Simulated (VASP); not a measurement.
A run of VASP 6.6.1 is set up as follows.

The input INCAR:

```
ALGO = Normal
EDIFF = 1E-7
ENCUT = 520
GGA = PE
ISIF = 2
ISMEAR = 0
LASPH = T
LCHARG = T
LELF = T
LREAL = F
LVHAR = T
LWAVE = F
NBANDS = 35
NELM = 60
PREC = Accurate
SIGMA = 0.05
```

The input KPOINTS:

```
k-points
0
Gamma
  6 6 8
```

POSCAR

```
SnO2
1.0
    4.8277933061      0.0000000000      0.0000000000
    0.0000000000      4.8278069700      0.0000000000
    0.0000000000      0.0000000000      3.2379014612
Sn O
2 4
Direct
    0.5000000000      0.5000000000      0.5000000000
    0.0000000000      0.0000000000      0.0000000000
    0.2699560347      0.2700139271      0.0000000000
    0.7699560347      0.2299860729      0.5000000000
    0.2300439653      0.7700139271      0.5000000000
    0.7300439653      0.7299860729      0.0000000000
```

Potentials or basis: VASP PAW PBE potentials, release 64 (Sn_d, O).

Run with:

```console
$ cat potpaw_PBE.64/Sn_d/POTCAR potpaw_PBE.64/O/POTCAR > POTCAR
$ mpirun -np 1 vasp_std > vasp.out
```

**Question.** What does it give for the band gap on the k mesh?

**Answer.** 0.18 eV.

**Question.** What does it give for the largest force?

**Answer.** 4.789 eV/Å.

**Question.** What does it give for the pressure?

**Answer.** 10.8 GPa.

Forces in eV/Å, atoms in the order of the input:
```
Sn   0.000  0.000  0.000
Sn   0.000  0.000  0.000
O    3.386  3.387  0.000
O    3.386 -3.387  0.000
O   -3.386  3.387  0.000
O   -3.386 -3.387  0.000
```

Caveat: the stress differs along the axes, from 2 to 15 GPa; semilocal functionals underestimate gaps, and a narrow one can read as zero; spin-orbit coupling is left out, which moves the levels of the heavy elements; forces of over 1 eV/Å act on the atoms, so gaps and moduli don't describe the material at rest.

Cost: a run of the PBE single point behind this (6 atoms in its input) took 76 s (wall time) on one MPI rank of Intel Xeon 6975P-C (Granite Rapids). The host was shared with other jobs, which can slow a run.
